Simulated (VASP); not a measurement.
A run of VASP 6.6.1 is set up as follows.

INCAR

```
  PREC = Accurate
  ENCUT = 520
  EDIFF = 1E-6
  ISMEAR = 0
  SIGMA = 0.02
  LREAL = F
  LASPH = T
  NELM = 120
  ALGO = Normal
  ISIF = 2
  LWAVE = F
  LCHARG = F
  LDIPOL = T
  IDIPOL = 3
  DIPOL = 0.5 0.5 0.500
  GGA = PE
  IVDW = 12
  NBANDS = 11
  GGA_COMPAT = F
  NELMDL = -8
```

KPOINTS

```
Automatic mesh
0
Gamma
  12 12 1
```

The input POSCAR:

```
BN
1.0
    2.5081782805      0.0000000000      0.0000000000
   -1.2540891402      2.1721461081      0.0000000000
    0.0000000000      0.0000000000     28.0000000000
B N
1 1
Direct
    0.3333333333      0.6666666667      0.5000000145
    0.6666666667      0.3333333333      0.4999999855
```

Potentials or basis: VASP PAW PBE potentials, release 64 (B, N).

Command:

```console
$ cat potpaw_PBE.64/B/POTCAR potpaw_PBE.64/N/POTCAR > POTCAR
$ mpirun -np 1 vasp_std > vasp.out
```

Predict the band gap on the k mesh.

4.67 eV, direct.

Estimate the dispersion energy per atom.

-0.077 eV.

Time and hardware: the PBE+D3(BJ) single point behind this (2 atoms in its input) took 69 s of wall time on one MPI rank of Intel Xeon Platinum 8488C (Sapphire Rapids). The host was shared with other jobs, which can slow a run.
